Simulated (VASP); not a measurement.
Input of a VASP 6.6.1 run:

File INCAR:

```
SYSTEM = TiZn7F16
ALGO     = Normal         ! electronic algorithm
EDIFF    = 1E-7           ! SCF threshold, eV
ENCUT    = 520            ! plane-wave cutoff, eV
GGA      = PS             ! functional
ISIF     = 2              ! what is computed and relaxed
ISMEAR   = 0              ! smearing method
ISPIN    = 2              ! spin polarisation
LASPH    = .TRUE.         ! aspherical terms in the spheres
LCHARG   = .FALSE.        ! write CHGCAR
LDAU     = .TRUE.         ! DFT+U
LDAUJ    = 0 0 0        
LDAUL    = 2 -1 -1        ! shell
LDAUPRINT= 1            
LDAUTYPE = 2            
LDAUU    = 3 0 0          ! U, eV
LMAXMIX  = 4              ! l up to which the mixer works
LORBIT   = 11             ! projections on sites
LREAL    = Auto         
LUSENCCL = .FALSE.      
LWAVE    = .FALSE.        ! write WAVECAR
MAGMOM   = 2 0 0 0 0 0 0 0 0 0 0 0 0 0 0 0 0 0 0 0 0 0 0 0 ! initial moments
NBANDS   = 126            ! bands
NELM     = 150            ! most SCF steps
PREC     = Accurate       ! precision mode
SIGMA    = 0.05           ! smearing width, eV
```

File KPOINTS:

```
k-points
0
G
  4 4 4
  0 0 0
```

Contents of POSCAR:

```
TiZn7F16
1.0
    9.4076000000      0.0000000000      0.0000000000
    4.7038000000      4.7038000000      0.0000000000
    4.7038000000      0.0000000000      6.2672000000
Ti Zn F
1 7 16
Direct
    0.0000000000      1.0000000000      0.0000000000
    0.2535504002      1.0000000000      0.4928991996
    0.5000000000      1.0000000000      0.0000000000
    0.7464495998      1.0000000000      0.5071008004
    0.8732584312      0.5000000000      0.2534831376
    0.1267415688      0.5000000000      0.7465168624
    0.3741261370      0.5000000000      0.2517477261
    0.6258738630      0.5000000000      0.7482522739
    0.0000000000      0.3099229135      0.0000000000
    0.2495789467      0.3027659887      0.5008421065
    0.5000000000      0.3046677614      0.0000000000
    0.7504210533      0.3027659887      0.4991578935
    0.5737810634      0.8029502120      0.2465374492
    0.8203185126      0.8029502120      0.7534625508
    0.0683573193      0.7997046902      0.2638759809
    0.3322333002      0.7997046902      0.7361240191
    0.0000000000      0.6900770865      0.0000000000
    0.2495789467      0.6972340113      0.5008421065
    0.5000000000      0.6953322386      0.0000000000
    0.7504210533      0.6972340113      0.4991578935
    0.1796814874      0.1970497880      0.2465374492
    0.4262189366      0.1970497880      0.7534625508
    0.6677666998      0.2002953098      0.2638759809
    0.9316426807      0.2002953098      0.7361240191
```

Potentials or basis: VASP PAW PBE potentials, release 64 (Ti_sv, Zn, F).

Launch:

```sh
$ cat potpaw_PBE.64/Ti_sv/POTCAR potpaw_PBE.64/Zn/POTCAR potpaw_PBE.64/F/POTCAR > POTCAR
$ mpirun -np 1 vasp_std > vasp.out
```

Q: What does it give for the site moments?

A: Ti -1.55; Zn -0.01, -0.00 (each value once); F +0.00, -0.00 (each value once) μB.

Q: Estimate the net moment.

A: -1.83 μB per cell.

Forces on the atoms (eV/Å):
```
Ti   0.000  0.000  0.000
Zn   0.000  0.000 -0.201
Zn   0.000  0.000  0.000
Zn   0.000  0.000  0.201
Zn   0.000  0.000  0.148
Zn   0.000  0.000 -0.148
Zn   0.000  0.000 -0.051
Zn   0.000  0.000  0.051
F   -0.271 -0.271  0.000
F   -0.029 -0.029  0.018
F    0.015  0.015  0.000
F   -0.029 -0.029 -0.018
F    0.063 -0.063  0.013
F    0.063 -0.063 -0.013
F   -0.163  0.163 -0.326
F   -0.163  0.163  0.326
F    0.271  0.271  0.000
F    0.029  0.029  0.018
F   -0.015 -0.015  0.000
F    0.029  0.029 -0.018
F   -0.063  0.063  0.013
F   -0.063  0.063 -0.013
F    0.163 -0.163 -0.326
F    0.163 -0.163  0.326
```

Caveat: the PAW data sets were made with another functional, which shifts forces and pressure a little.

Timing: the PBEsol+U single point behind this (24 atoms in its input) took 3.9 min (wall time) on one NVIDIA H100 GPU, with one MPI rank of Intel Xeon 8481C. The host was shared with other jobs.
